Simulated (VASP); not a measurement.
# LaH (I4/mmm) in VASP: relaxation of cell and atoms with PBE

Aim: the relaxation of cell and atoms of LaH with PBE.

Program: VASP 6.6.1. These are calculated values, not measurements. Logs are shortened: lines on timing, memory, paths and dates and some standing lists are left out, and cuts for length are marked.

## Step 1: The cell of the first run

The structure is tetragonal, space group I4/mmm (No. 139). Conventional cell: a = 3.872 Å, b = 3.872 Å, c = 5.022 Å, α = 90.00°, β = 90.00°, γ = 90.00°. La (site symmetry 4/mmm) has 6 H at 2.51 to 2.74 Å within 3.3 Å. Within 3.3 Å of H (site symmetry 4/mmm) lie 6 La at 2.51 to 2.74 Å.

The cell was generated, and may not be a known phase.

## Step 2: Relaxation of cell and atoms, PBE

File INCAR:

```
PREC = Accurate
ENCUT = 600
EDIFF = 1E-6
ISMEAR = 0
SIGMA = 0.2
LREAL = False
LASPH = True
NELM = 80
ALGO = Normal
ISIF = 3
LWAVE = False
LCHARG = False
GGA = PE
IBRION = 2
NSW = 36
EDIFFG = -0.08
```

File KPOINTS:

```
Automatic mesh
0
Gamma
  7 7 7
```

File POSCAR:

```
LaH
1.0
   -1.9360698900      1.9360698900      2.5108178400
    1.9360698900     -1.9360698900      2.5108178400
    1.9360698900      1.9360698900     -2.5108178400
La H
1 1
Direct
    0.0000000000      0.0000000000      0.0000000000
    0.5000000000      0.5000000000      0.0000000000
```

Potentials or basis: VASP PAW PBE potentials, release 64 (La, H).

On the command line:

```
> cat potpaw_PBE.64/La/POTCAR potpaw_PBE.64/H/POTCAR > POTCAR
> mpirun -np 1 vasp_std > vasp.out
```

OUTCAR:

```text
PREC = Accurate
   ENCUT = 600
   EDIFF = 1E-6
   ISMEAR = 0
   LREAL = False
   LASPH = True
   NELM = 80
   ISIF = 3
   GGA = PE
   IBRION = 2
   NSW = 36
   EDIFFG = -0.08

 ion  position               nearest neighbor table
   1  0.000  0.000  0.000-
   2  0.500  0.500  0.000-

  LATTYP: Found a body centered tetragonal cell.
 ALAT       =     3.8721397800
 C/A-ratio  =     1.2968632243

  Lattice vectors:

 A1 = (  -1.9360698900,   1.9360698900,   2.5108178400)
 A2 = (   1.9360698900,  -1.9360698900,   2.5108178400)
 A3 = (   1.9360698900,   1.9360698900,  -2.5108178400)

Analysis of symmetry for initial positions (statically):
=====================================================================
 Subroutine PRICEL returns:
 Original cell was already a primitive cell.

 Routine SETGRP: Setting up the symmetry group for a
 body centered tetragonal supercell.

 Subroutine GETGRP returns: Found 16 space group operations
 (whereof 16 operations were pure point group operations)
 out of a pool of 16 trial point group operations.

The static configuration has the point symmetry D_4h.

Analysis of symmetry for dynamics (positions and initial velocities):
=====================================================================
 Subroutine PRICEL returns:
 Original cell was already a primitive cell.

 Routine SETGRP: Setting up the symmetry group for a
 body centered tetragonal supercell.

 Subroutine GETGRP returns: Found 16 space group operations
 (whereof 16 operations were pure point group operations)
 out of a pool of 16 trial point group operations.

The dynamic configuration has the point symmetry D_4h.

 Subroutine INISYM returns: Found 16 space group operations
 (whereof 16 operations are pure point group operations),
 and found     1 'primitive' translations

----------------------------------------------------------------------------------------

                                     Primitive cell

  volume of cell :      37.6459

  direct lattice vectors                    reciprocal lattice vectors
    -1.936069890  1.936069890  2.510817840     0.000000000  0.258255140  0.199138301
     1.936069890 -1.936069890  2.510817840     0.258255140  0.000000000  0.199138301
     1.936069890  1.936069890 -2.510817840     0.258255140  0.258255140  0.000000000

  length of vectors
     3.714961570  3.714961570  3.714961570     0.326116207  0.326116207  0.365227921

  position of ions in fractional coordinates (direct lattice)
     0.000000000  0.000000000  0.000000000
     0.500000000  0.500000000  0.000000000

  ion indices of the primitive-cell ions
   primitive index   ion index
                 1           1
                 2           2

----------------------------------------------------------------------------------------

 KPOINTS: Automatic mesh

Automatic generation of k-mesh.
 Grid dimensions read from file:
 generate k-points for:    7    7    7

 Generating k-lattice:

  Cartesian coordinates                     Fractional coordinates (reciprocal lattice)
     0.000000000  0.036893591  0.028448329     0.142857143 -0.000000000  0.000000000
     0.036893591  0.000000000  0.028448329    -0.000000000  0.142857143  0.000000000
     0.036893591  0.036893591  0.000000000     0.000000000  0.000000000  0.142857143

  Length of vectors
     0.046588030  0.046588030  0.052175417

  Shift w.r.t. Gamma in fractional coordinates (k-lattice)
     0.000000000  0.000000000  0.000000000

 Subroutine IBZKPT returns following result:
 ===========================================

 Found     40 irreducible k-points:

 Following reciprocal coordinates:
            Coordinates               Weight
  0.000000  0.000000  0.000000      1.000000
  0.142857  0.000000 -0.000000      8.000000
  0.285714  0.000000 -0.000000      8.000000
  0.428571  0.000000  0.000000      8.000000
  0.142857  0.142857 -0.000000      8.000000
  0.285714  0.142857 -0.000000     16.000000
[... 16 lines left out ...]
 -0.142857  0.285714  0.142857      8.000000
 -0.428571  0.428571  0.142857      8.000000
 [... further k-points ...]
   k-points           NKPTS =     40   k-points in BZ     NKDIM =     40   number of bands    NBANDS=     10
   number of dos      NEDOS =    301   number of ions     NIONS =      2
   total plane-waves  NPLWV =  27000
   dimension x,y,z NGX =    30 NGY =   30 NGZ =   30
   dimension x,y,z NGXF=    60 NGYF=   60 NGZF=   60
   ions per type =               1   1
   NGX,Y,Z   is equivalent  to a cutoff of  13.43, 13.43, 13.43 a.u.
   NGXF,Y,Z  is equivalent  to a cutoff of  26.85, 26.85, 26.85 a.u.
 SYSTEM =  unknown system
   PREC   = accura    normal or accurate (medium, high low for compatibility)
   ISTART =      0    job   : 0-new  1-cont  2-samecut
   ICHARG =      2    charge: 1-file 2-atom 10-const
   ISPIN  =      1    spin polarized calculation?
   LNONCOLLINEAR =      F non collinear calculations
   LSORBIT =      F    spin-orbit coupling
   LASPH  =      T    aspherical Exc in radial PAW
   ENCUT  =  600.0 eV  44.10 Ry    6.64 a.u.   7.42  7.42  7.42*2*pi/ulx,y,z
   NELM   =     80;   NELMIN=  2; NELMDL= -5     # of ELM steps
   EDIFF  = 0.1E-05   stopping-criterion for ELM
   LREAL  =      F    real-space projection
   EDIFFG = -.8E-01   stopping-criterion for IOM
   NSW    =     36    number of steps for IOM
   IBRION =      2    ionic relax: 0-MD 1-quasi-New 2-CG
   NFREE  =      1    steps in history (QN), initial steepest desc. (CG)
   ISIF   =      3    stress and relaxation
   ISYM   =      2    0-nonsym 1-usesym 2-fastsym
   POTIM  = 0.5000    time-step for ionic-motion
   TEBEG  =    0.0;   TEEND  =   0.0 temperature during run
   PSTRESS=    0.0 pullay stress
   NELECT =      12.0000    total number of electrons
   NUPDOWN=      -1.0000    fix difference up-down
   EMIN   =  10.00;   EMAX   =-10.00  energy-range for DOS
   EFERMI =   0.00;   METHOD = LEGACY
   ISMEAR =     0;   SIGMA  =   0.20  broadening in eV -4-tet -1-fermi 0-gaus
   EFERMI_NEDOS =   21; number of points for ismear=-14 and -15
   IALGO  =     38    algorithm
   IMIX   =      4    mixing-type and parameters
     AMIX     =   0.40;   BMIX     =  1.00
     AMIX_MAG =   1.60;   BMIX_MAG =  1.00
  volume/ion in A,a.u.               =      18.82       127.02
  Fermi-wavevector in a.u.,A,eV,Ry     =   1.118312  2.113302 17.015729  1.250621
  Thomas-Fermi vector in A             =   2.254942
   LORBIT       =      0    0 simple, 1 ext, 2 COOP (PROOUT), +10 PAW based schemes
   GGA     = PE    functional components
   LHFCALC =     F    Hartree Fock is set to
   AEXX    =    0.0000 exact exchange contribution
   IVDW    =     0    specifies the selected vdW correction
   LEPSILON=     F    determine dielectric tensor
   LRPA    =     F    only Hartree local field effects (RPA)
 conjugate gradient relaxation of ions
 non-spin polarized calculation
 Gauss-broadening in eV      SIGMA  =   0.20
  energy-cutoff  :      600.00
  volume of cell :       37.65
 maximum number of plane-waves:      1274
 NGX is ok and might be reduce to    30

--------------------------------------- Ionic step        1  -------------------------------------------

 number of electron      12.0000000 magnetization

 Free energy of the ion-electron system (eV)
  ---------------------------------------------------
  ext. energy  EPLUGINS =         0.00000000
  ---------------------------------------------------
  free energy    TOTEN  =        -9.10808426 eV

  energy without entropy =       -9.09062369  energy(sigma->0) =       -9.09935397

------------------------ aborting loop because EDIFF is reached ----------------------------------------

  FORCE on cell =-STRESS in cart. coord.  units (eV):
  Direction    XX          YY          ZZ          XY          YZ          ZX
  --------------------------------------------------------------------------------------
  -------------------------------------------------------------------------------------
  Total       -0.6769134     -0.6769134      0.6410619      0.0000000     -0.0000000      0.0000000
  in kB      -28.8088844    -28.8088844     27.2830715      0.0000000     -0.0000000      0.0000000
  external PRESSURE =     -10.1115658 kB  Pullay stress =       0.0000000 kB
[... 21 lines left out ...]
  energy  without entropy=       -9.0906236891  energy(sigma->0) =       -9.09935397

--------------------------------------- Ionic step        2  -------------------------------------------

 number of electron      12.0000001 magnetization

 E-fermi :   8.4742     XC(G=0):  -9.9883

 val. band max:        8.4485525048   @ k =   0.1429   0.1429  -0.0000
 cond. band min:       8.5449169738   @ k =  -0.1429   0.1429   0.1429
 fundamental gap:      0.0963644689
 Fermi energy:         8.4742256377

 k-point     1 :       0.0000    0.0000    0.0000
  band No.  band energies     occupation
      1     -24.5161      2.00000
      2      -7.4991      2.00000
      3      -7.4991      2.00000
      4      -7.4965      2.00000
      5       2.3738      2.00000
      6       9.5875      0.00000
      7       9.5875      0.00000
      8       9.6890      0.00000
      9      10.0526      0.00000
     10      10.0527      0.00000
[... 404 lines left out ...]
  energy  without entropy=       -9.1322241835  energy(sigma->0) =       -9.13963887

--------------------------------------- Ionic step        5  -------------------------------------------

 number of electron      12.0000000 magnetization

 Free energy of the ion-electron system (eV)
  ---------------------------------------------------
  ext. energy  EPLUGINS =         0.00000000
  ---------------------------------------------------
  free energy    TOTEN  =        -9.14882564 eV

  energy without entropy =       -9.13411628  energy(sigma->0) =       -9.14147096

 E-fermi :   8.6026     XC(G=0): -10.0375

 val. band max:        8.5857038213   @ k =  -0.1429   0.1429   0.1429
 cond. band min:       8.7022293906   @ k =  -0.1429   0.1429   0.0000
 fundamental gap:      0.1165255693
 Fermi energy:         8.6026247121

 k-point     1 :       0.0000    0.0000    0.0000
  band No.  band energies     occupation
      1     -24.3852      2.00000
      2      -7.3460      2.00000
      3      -7.3460      2.00000
      4      -7.3456      2.00000
      5       2.4688      2.00000
      6       9.8071      0.00000
      7       9.8445      0.00000
      8       9.8445      0.00000
      9       9.8640      0.00000
     10      10.2300      0.00000
[... 328 lines left out ...]
  FREE ENERGIE OF THE ION-ELECTRON SYSTEM (eV)
  ---------------------------------------------------
  free  energy   TOTEN  =        -9.1488256406 eV

  energy  without entropy=       -9.1341162784  energy(sigma->0) =       -9.14147096

 reached required accuracy - stopping structural energy minimisation
```

Run time: 52 s. Hardware: 1 thread of Oxide Virtual Turin-like, shared host; peak memory 0.17 GiB.

What came out:

| Property | Result |
| --- | --- |
| Free energy | -9.1488 eV |
| Relaxed volume | 18.29 Å³/atom |
| Relaxed cell | a = 3.725 Å, b = 3.725 Å, c = 3.725 Å, α = 119.93°, β = 119.93°, γ = 90.12° |
| Space group after relaxing (to 0.1 Å) | Fm-3m (No. 225) |
| Energy gained by relaxing | 20.4 meV/atom |
| Ionic steps | 5 |
| Pressure after relaxing | 0.0 GPa |
| Band gap on the k mesh | zero (bands 6 and 7 overlap by 1.30 eV) |

The path:
```tsv
step	energy change (eV)	largest force (eV/Å)	pressure (GPa)	volume (Å³)
1	0.0000	0.0000	-1.01	37.65
2	-0.0256	0.0000	-0.40	36.99
3	-0.0389	0.0000	0.70	36.10
4	-0.0390	0.0000	0.81	36.04
5	-0.0407	0.0000	0.00	36.58
```

Final structure:
```
CELL_PARAMETERS angstrom
-1.86430 1.86430 2.63092
1.86430 -1.86430 2.63092
1.86430 1.86430 -2.63092
ATOMIC_POSITIONS crystal
La 0.00000 0.00000 0.00000
H 0.50000 0.50000 0.00000
```

Caveat: spin-orbit coupling is left out, which moves the levels of the heavy elements.

The gap in the log of VASP goes by the Fermi energy; the results here count the filled bands.